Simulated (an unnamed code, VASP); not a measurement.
# Al in VASP and in the unnamed code

INCAR

```
ALGO = Normal ; EDIFF = 1E-7
EDIFFG = -0.04 ; ENCUT = 600
GGA = PE ; IBRION = 2
ISIF = 3 ; ISMEAR = 0
LASPH = T ; LCHARG = F
LREAL = F ; LWAVE = F
NELM = 100 ; NSW = 90
PREC = Accurate ; SIGMA = 0.1
```

File KPOINTS:

```
k-points
0
Gamma
  6 6 6
```

POSCAR

```
Al
1.0
   -3.6330055000      3.6330055000      2.1725438900
    3.6330055000     -3.6330055000      2.1725438900
    3.6330055000      3.6330055000     -2.1725438900
Al
6
Direct
    0.5000000000      0.5000000000      0.0000000000
    0.2500000000      0.7500000000      0.5000000000
    0.8251750700      0.6250000000      0.7001750700
    0.9248249300      0.1250000000      0.2998249300
    0.3750000000      0.1748249300      0.2998249300
    0.8750000000      0.0751750700      0.7001750700
```

Input for the unnamed code:

```yaml
crystal:
  lattice:
    - [-3.6330055, 3.6330055, 2.17254389]
    - [3.6330055, -3.6330055, 2.17254389]
    - [3.6330055, 3.6330055, -2.17254389]
  atoms:
    - { symbol: Al, position: [0.5, 0.5, 0.0] }
    - { symbol: Al, position: [0.25, 0.75, 0.5] }
    - { symbol: Al, position: [0.82517507, 0.625, 0.70017507] }
    - { symbol: Al, position: [0.92482493, 0.125, 0.29982493] }
    - { symbol: Al, position: [0.375, 0.17482493, 0.29982493] }
    - { symbol: Al, position: [0.875, 0.07517507, 0.70017507] }
basis:
  ecutwfc: 420
kpoints:
  mp_grid: { grid: [6, 6, 6] }
hamiltonian:
  xc: pbe
scf:
  occupations: { method: gaussian, width: 0.1 }
  lower_state_search: "off"
output:
  forces: true
  stress: true
  eigenvalues: true
relax:
  adjacent_minimum: "off"
  f_tol: 0.04
  max_steps: 70
  cell: { stress_tol: 0.4 }
```

Alike in both runs: task relaxation of cell and atoms; functional PBE; k mesh 6 × 6 × 6; occupations gaussian, width 0.1 eV; no spin polarisation.

|  | VASP | unnamed code |
| --- | --- | --- |
| version | VASP 6.6.1 | unnamed code |
| potentials or method | VASP PAW PBE potentials, release 64 (Al) | scalar-relativistic, plane waves, PAW |
| plane-wave cutoff (eV) | 600 | 420 |
| valence electrons in the cell | 18 | 18 |

The unnamed code gave:

| Item | Value |
| --- | --- |
| gap on the k mesh at the Fermi level, each at its own relaxed structure (eV) | none |
| relaxed volume (Å³/atom) | 17.42 |
| relaxed length of the cell vector where the two differ most in proportion (Å) | 5.276 |

Q: Which values does VASP return?

A: gap on the k mesh at the Fermi level, each at its own relaxed structure (eV): none; relaxed volume (Å³/atom): 22.33; relaxed length of the cell vector where the two differ most in proportion (Å): 6.057.

A gap of «none» marks a metal or a gap that the smearing closes. One of these differences is far larger than is usual between the two programs; its cause wasn't traced.

Noted on VASP's run: the volume moved by over 15 %.

Cost of the runs:

- unnamed code: 229 s of wall time on 1 thread of an Intel Xeon at 2.5 GHz (Skylake/Cascade Lake), started by `dft run input.yaml --threads 1 --pin off --max-ram 2560MiB --backend cpu --events-out ev --progress --plain --runs-dir out`.

Each time is that of a single run on a host shared with other jobs, which can slow it. The unnamed code's time covers its whole relaxation, of 19 steps. The unnamed code was a development build.
